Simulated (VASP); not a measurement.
# PbO (CsCl type) (Pm-3m) in VASP: single point with PBE

Aim: the single point of PbO (CsCl type) with PBE.

Everything below comes from runs of VASP 6.6.1. Logs are shortened: lines on timing, memory, paths and dates and some standing lists are left out, and cuts for length are marked.

**1. The cell of the first run**

It takes space group Pm-3m (No. 221, cubic). The conventional cell has a = 3.110 Å, b = 3.110 Å, c = 3.110 Å, α = 90.00°, β = 90.00°, γ = 90.00°. Within 3.6 Å of Pb (site symmetry m-3m) lie 8 O at 2.69 Å and 6 Pb at 3.11 Å. O (site symmetry m-3m) has 8 Pb at 2.69 Å and 6 O at 3.11 Å within 3.6 Å.

**2. Single point, PBE (15.04 Å³/atom)**

Input file INCAR:

```
SYSTEM = PbO
PREC     = Accurate       ! precision mode
ENCUT    = 600            ! plane-wave cutoff, eV
EDIFF    = 1E-6           ! SCF threshold, eV
ISMEAR   = -1             ! smearing method
SIGMA    = 0.05           ! smearing width, eV
LREAL    = .False.        ! projectors in reciprocal space
LASPH    = .True.         ! aspherical terms in the spheres
NELM     = 120            ! most SCF steps
ALGO     = Normal         ! electronic algorithm
ISIF     = 2              ! what is computed and relaxed
LWAVE    = .False.        ! write WAVECAR
LCHARG   = .True.         ! write CHGCAR
GGA      = PE             ! functional
LELF     = .True.         ! ELF
LVHAR    = .True.       
NBANDS   = 17             ! bands
GGA_COMPAT= .False.
```

Input file KPOINTS:

```
Automatic mesh
0
Gamma
  12 12 12
  0 0 0
```

Input file POSCAR:

```
PbO
1.0
    3.1098561213      0.0000000000      0.0000000000
    0.0000000000      3.1098561213      0.0000000000
    0.0000000000      0.0000000000      3.1098561213
Pb O
1 1
Direct
    0.0000000000      0.0000000000      0.0000000000
    0.5000000000      0.5000000000      0.5000000000
```

Potentials or basis: VASP PAW PBE potentials, release 64 (Pb_d, O).

Run with:

```
$ cat potpaw_PBE.64/Pb_d/POTCAR potpaw_PBE.64/O/POTCAR > POTCAR
$ mpirun -np 1 vasp_std > vasp.out
```

OUTCAR:

```text
SYSTEM = PbO
   PREC = Accurate
   ENCUT = 600
   EDIFF = 1E-6
   ISMEAR = -1
   LREAL = .False.
   LASPH = .True.
   NELM = 120
   ISIF = 2
   GGA = PE

 ion  position               nearest neighbor table
   1  0.000  0.000  0.000-   2 2.69   2 2.69   2 2.69   2 2.69   2 2.69   2 2.69   2 2.69   2 2.69

   2  0.500  0.500  0.500-   1 2.69   1 2.69   1 2.69   1 2.69   1 2.69   1 2.69   1 2.69   1 2.69

  LATTYP: Found a simple cubic cell.
 ALAT       =     3.1098561213

  Lattice vectors:

 A1 = (   3.1098561213,   0.0000000000,   0.0000000000)
 A2 = (   0.0000000000,   3.1098561213,   0.0000000000)
 A3 = (   0.0000000000,   0.0000000000,   3.1098561213)

Analysis of symmetry for initial positions (statically):
=====================================================================
 Subroutine PRICEL returns:
 Original cell was already a primitive cell.

 Routine SETGRP: Setting up the symmetry group for a
 simple cubic supercell.

 Subroutine GETGRP returns: Found 48 space group operations
 (whereof 48 operations were pure point group operations)
 out of a pool of 48 trial point group operations.

The static configuration has the point symmetry O_h .

Analysis of symmetry for dynamics (positions and initial velocities):
=====================================================================
 Subroutine PRICEL returns:
 Original cell was already a primitive cell.

 Routine SETGRP: Setting up the symmetry group for a
 simple cubic supercell.

 Subroutine GETGRP returns: Found 48 space group operations
 (whereof 48 operations were pure point group operations)
 out of a pool of 48 trial point group operations.

The dynamic configuration has the point symmetry O_h .

 Subroutine INISYM returns: Found 48 space group operations
 (whereof 48 operations are pure point group operations),
 and found     1 'primitive' translations

----------------------------------------------------------------------------------------

                                     Primitive cell

  volume of cell :      30.0761

  direct lattice vectors                    reciprocal lattice vectors
     3.109856121  0.000000000  0.000000000     0.321558285  0.000000000  0.000000000
     0.000000000  3.109856121  0.000000000     0.000000000  0.321558285  0.000000000
     0.000000000  0.000000000  3.109856121     0.000000000  0.000000000  0.321558285

  length of vectors
     3.109856121  3.109856121  3.109856121     0.321558285  0.321558285  0.321558285

  position of ions in fractional coordinates (direct lattice)
     0.000000000  0.000000000  0.000000000
     0.500000000  0.500000000  0.500000000

  ion indices of the primitive-cell ions
   primitive index   ion index
                 1           1
                 2           2

----------------------------------------------------------------------------------------

 KPOINTS: Automatic mesh

Automatic generation of k-mesh.
 Grid dimensions read from file:
 generate k-points for:   12   12   12

 Generating k-lattice:

  Cartesian coordinates                     Fractional coordinates (reciprocal lattice)
     0.026796524  0.000000000  0.000000000     0.083333333  0.000000000  0.000000000
     0.000000000  0.026796524  0.000000000     0.000000000  0.083333333  0.000000000
     0.000000000  0.000000000  0.026796524     0.000000000  0.000000000  0.083333333

  Length of vectors
     0.026796524  0.026796524  0.026796524

  Shift w.r.t. Gamma in fractional coordinates (k-lattice)
     0.000000000  0.000000000  0.000000000

 Subroutine IBZKPT returns following result:
 ===========================================

 Found     84 irreducible k-points:

 Following reciprocal coordinates:
            Coordinates               Weight
  0.000000  0.000000  0.000000      1.000000
  0.083333  0.000000  0.000000      6.000000
  0.166667  0.000000  0.000000      6.000000
  0.250000  0.000000  0.000000      6.000000
  0.333333  0.000000  0.000000      6.000000
  0.416667  0.000000  0.000000      6.000000
[... 16 lines left out ...]
  0.333333  0.333333  0.000000     12.000000
  0.416667  0.333333  0.000000     24.000000
 [... further k-points ...]
   k-points           NKPTS =     84   k-points in BZ     NKDIM =     84   number of bands    NBANDS=     17
   number of dos      NEDOS =    301   number of ions     NIONS =      2
   total plane-waves  NPLWV =  21952
   dimension x,y,z NGX =    28 NGY =   28 NGZ =   28
   dimension x,y,z NGXF=    56 NGYF=   56 NGZF=   56
   ions per type =               1   1
   NGX,Y,Z   is equivalent  to a cutoff of  14.97, 14.97, 14.97 a.u.
   NGXF,Y,Z  is equivalent  to a cutoff of  29.94, 29.94, 29.94 a.u.
 SYSTEM =  PbO
   PREC   = accura    normal or accurate (medium, high low for compatibility)
   ISTART =      0    job   : 0-new  1-cont  2-samecut
   ICHARG =      2    charge: 1-file 2-atom 10-const
   ISPIN  =      1    spin polarized calculation?
   LNONCOLLINEAR =      F non collinear calculations
   LSORBIT =      F    spin-orbit coupling
   LASPH  =      T    aspherical Exc in radial PAW
   ENCUT  =  600.0 eV  44.10 Ry    6.64 a.u.   6.21  6.21  6.21*2*pi/ulx,y,z
   NELM   =    120;   NELMIN=  2; NELMDL= -5     # of ELM steps
   EDIFF  = 0.1E-05   stopping-criterion for ELM
   LREAL  =      F    real-space projection
[... 7 lines left out ...]
   TEBEG  =    0.0;   TEEND  =   0.0 temperature during run
   PSTRESS=    0.0 pullay stress
   NELECT =      20.0000    total number of electrons
   NUPDOWN=      -1.0000    fix difference up-down
   EMIN   =  10.00;   EMAX   =-10.00  energy-range for DOS
   EFERMI =   0.00;   METHOD = LEGACY
   ISMEAR =    -1;   SIGMA  =   0.05  broadening in eV -4-tet -1-fermi 0-gaus
   EFERMI_NEDOS =   21; number of points for ismear=-14 and -15
   IALGO  =     38    algorithm
   IMIX   =      4    mixing-type and parameters
     AMIX     =   0.40;   BMIX     =  1.00
     AMIX_MAG =   1.60;   BMIX_MAG =  1.00
  volume/ion in A,a.u.               =      15.04       101.48
  Fermi-wavevector in a.u.,A,eV,Ry     =   1.428931  2.700288 27.780964  2.041843
  Thomas-Fermi vector in A             =   2.548939
   LORBIT       =      0    0 simple, 1 ext, 2 COOP (PROOUT), +10 PAW based schemes
   GGA     = PE    functional components
   LHFCALC =     F    Hartree Fock is set to
   AEXX    =    0.0000 exact exchange contribution
   IVDW    =     0    specifies the selected vdW correction
   LEPSILON=     F    determine dielectric tensor
   LRPA    =     F    only Hartree local field effects (RPA)
 non-spin polarized calculation
  energy-cutoff  :      600.00
  volume of cell :       30.08
 maximum number of plane-waves:      1024
 NGX is ok and might be reduce to    28

 number of electron      19.9999998 magnetization

 Free energy of the ion-electron system (eV)
  ---------------------------------------------------
  ext. energy  EPLUGINS =         0.00000000
  ---------------------------------------------------
  free energy    TOTEN  =        -9.64706144 eV

  energy without entropy =       -9.64606656  energy(sigma->0) =       -9.64656400

 E-fermi :   8.4544     XC(G=0): -11.6838

 val. band max:        8.4197070531   @ k =   0.5000   0.0833   0.0000
 cond. band min:       8.4866467223   @ k =   0.5000   0.0833   0.0000
 fundamental gap:      0.0669396691
 Fermi energy:         8.4543770412

 k-point     1 :       0.0000    0.0000    0.0000
  band No.  band energies     occupation
      1      -9.6272      2.00000
      2      -8.8466      2.00000
      3      -8.8466      2.00000
      4      -8.0076      2.00000
      5      -8.0076      2.00000
      6      -8.0076      2.00000
[... 9 lines left out ...]
     16      26.9116      0.00000
     17      27.2376      0.00000

 k-point     2 :       0.0833    0.0000    0.0000
  band No.  band energies     occupation
      1      -9.5755      2.00000
      2      -8.8435      2.00000
      3      -8.8089      2.00000
      4      -8.0240      2.00000
      5      -8.0240      2.00000
      6      -8.0063      2.00000
[... 9 lines left out ...]
     16      26.5887      0.00000
     17      27.0884      0.00000

 k-point     3 :       0.1667    0.0000    0.0000
  band No.  band energies     occupation
      1      -9.4305      2.00000
      2      -8.8351      2.00000
      3      -8.7052      2.00000
      4      -8.0685      2.00000
      5      -8.0685      2.00000
      6      -8.0026      2.00000
[... 9 lines left out ...]
     16      25.3405      0.00000
     17      26.8337      0.00000

 k-point     4 :       0.2500    0.0000    0.0000
  band No.  band energies     occupation
      1      -9.2207      2.00000
      2      -8.8236      2.00000
      3      -8.5644      2.00000
      4      -8.1285      2.00000
      5      -8.1285      2.00000
      6      -7.9975      2.00000
[... 9 lines left out ...]
     16      24.0979      0.00000
     17      26.7982      0.00000

 k-point     5 :       0.3333    0.0000    0.0000
  band No.  band energies     occupation
      1      -8.9903      2.00000
      2      -8.8120      2.00000
      3      -8.4308      2.00000
      4      -8.1875      2.00000
      5      -8.1875      2.00000
      6      -7.9925      2.00000
[... 9 lines left out ...]
     16      23.4709      0.00000
     17      27.0687      0.00000

 k-point     6 :       0.4167    0.0000    0.0000
  band No.  band energies     occupation
      1      -8.8035      2.00000
      2      -8.7991      2.00000
      3      -8.3469      2.00000
      4      -8.2302      2.00000
      5      -8.2302      2.00000
      6      -7.9888      2.00000
[... 9 lines left out ...]
     16      24.6679      0.00000
     17      26.8102      0.00000
[... 281 lines left out ...]
 k-point    21 :       0.4167    0.2500    0.0000
  band No.  band energies     occupation
      1      -9.2413      2.00000
      2      -8.6425      2.00000
      3      -8.2068      2.00000
      4      -8.1462      2.00000
      5      -8.0955      2.00000
      6      -7.5963      2.00000
[... 9 lines left out ...]
     16      24.5328      0.00000
     17      25.9335      0.00000

 k-point    22 :       0.5000    0.2500    0.0000
  band No.  band energies     occupation
      1      -9.2489      2.00000
      2      -8.6370      2.00000
      3      -8.2213      2.00000
      4      -8.1091      2.00000
      5      -8.0933      2.00000
      6      -7.5443      2.00000
[... 9 lines left out ...]
     16      23.9125      0.00000
     17      26.1355      0.00000

 k-point    23 :       0.3333    0.3333    0.0000
  band No.  band energies     occupation
      1      -9.3143      2.00000
      2      -8.6179      2.00000
      3      -8.1621      2.00000
      4      -8.1498      2.00000
      5      -8.1125      2.00000
      6      -7.5170      2.00000
[... 9 lines left out ...]
     16      24.8740      0.00000
     17      25.4252      0.00000

 k-point    24 :       0.4167    0.3333    0.0000
  band No.  band energies     occupation
      1      -9.3750      2.00000
      2      -8.5951      2.00000
      3      -8.1952      2.00000
      4      -8.1479      2.00000
      5      -8.0085      2.00000
      6      -7.3581      2.00000
[... 9 lines left out ...]
     16      24.6339      0.00000
     17      25.4526      0.00000

 [... further k-points ...]

------------------------ aborting loop because EDIFF is reached ----------------------------------------

  FORCE on cell =-STRESS in cart. coord.  units (eV):
  Direction    XX          YY          ZZ          XY          YZ          ZX
  --------------------------------------------------------------------------------------
  -------------------------------------------------------------------------------------
  Total        2.1778612      2.1778612      2.1778612     -0.0000000     -0.0000000      0.0000000
  in kB      116.0165358    116.0165358    116.0165358     -0.0000000     -0.0000000      0.0000000
  external PRESSURE =     116.0165358 kB  Pullay stress =       0.0000000 kB

 VOLUME and BASIS-vectors are now :
 -----------------------------------------------------------------------------
  energy-cutoff  :      600.00
  volume of cell :       30.08
      direct lattice vectors                 reciprocal lattice vectors
     3.109856121  0.000000000  0.000000000     0.321558285  0.000000000  0.000000000
     0.000000000  3.109856121  0.000000000     0.000000000  0.321558285  0.000000000
     0.000000000  0.000000000  3.109856121     0.000000000  0.000000000  0.321558285

 POSITION                                       TOTAL-FORCE (eV/Angst)
 -----------------------------------------------------------------------------------
      0.00000      0.00000      0.00000         0.000000      0.000000      0.000000
      1.55493      1.55493      1.55493         0.000000      0.000000      0.000000
 -----------------------------------------------------------------------------------
    total drift:                               -0.000000      0.000000      0.000000

  FREE ENERGIE OF THE ION-ELECTRON SYSTEM (eV)
  ---------------------------------------------------
  free  energy   TOTEN  =        -9.6470614443 eV

  energy  without entropy=       -9.6460665580  energy(sigma->0) =       -9.64656400
```

Run time: 45 s. Hardware: 1 thread of Intel Xeon 8481C, shared host; peak memory 0.19 GiB.

Results:

```
Free energy            : -9.6471 eV
Pressure               : 11.6 GPa
Band gap on the k mesh : 0.07 eV
```

Caveat: the cell stands under pressure; spin-orbit coupling is left out, which moves the levels of the heavy elements. A k mesh can miss the band edges.
